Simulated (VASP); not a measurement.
Set up this calculation in VASP 6.6.1, as the native input.

```
Task                   : single point
Functional             : PBE
Potentials or basis    : VASP PAW PBE potentials, release 64 (Nd_3, Zr_sv, S), 4f in core
Cutoff                 : 500 eV
k mesh                 : 12 × 12 × 6
Occupations            : gaussian, width 0.1 eV
Spin                   : no spin polarisation
Dipole correction      : no
Further INCAR settings : ALGO = Normal; EDIFF = 1e-06; NBANDS = 26
```

The structure of NdZrS2 lies in POSCAR:

```
NdZrS2
1.0
    3.6262103527      0.0000000000      0.0000000000
   -1.8131051763      3.1403902849      0.0000000000
    0.0000000000      0.0000000000      7.3092275676
Nd Zr S
1 1 2
Direct
    0.6666666667      0.3333333333      0.5000000000
    0.6666666667      0.3333333333      0.0000000000
    0.3333333333      0.6666666667      0.2229939308
    0.3333333333      0.6666666667      0.7770060692
```

One way to write it, as run:

INCAR

```
PREC = Accurate ; ENCUT = 500
EDIFF = 1E-6 ; ISMEAR = 0
SIGMA = 0.1 ; LREAL = False
LASPH = True ; NELM = 200
ALGO = Normal ; ISIF = 2
LWAVE = False ; LCHARG = True
GGA = PE ; LELF = True
LVHAR = True ; NBANDS = 26
GGA_COMPAT = False ; LMAXMIX = 6
```

KPOINTS

```
Automatic mesh
0
Gamma
  12 12 6
```

Potentials or basis: VASP PAW PBE potentials, release 64 (Nd_3, Zr_sv, S), 4f in core.

Launch:

```sh
$ cat potpaw_PBE.64/Nd_3/POTCAR potpaw_PBE.64/Zr_sv/POTCAR potpaw_PBE.64/S/POTCAR > POTCAR
$ mpirun -np 1 vasp_std > vasp.out
```

It gave:

The pressure is 0.0 GPa, the largest force is 0.003 eV/Å and the band gap on the k mesh is zero (an odd number of electrons rules out a gap without spin polarisation).

Caveat: spin-orbit coupling is left out, which moves the levels of the heavy elements; the 4f electrons are frozen in the core, so they carry no moment and show no levels; the run has no spin polarisation.

Wall time 98 s on 1 thread of Intel(R) Xeon(R) Platinum 8559C (Emerald Rapids) (shared host), peak memory 0.3 GiB.
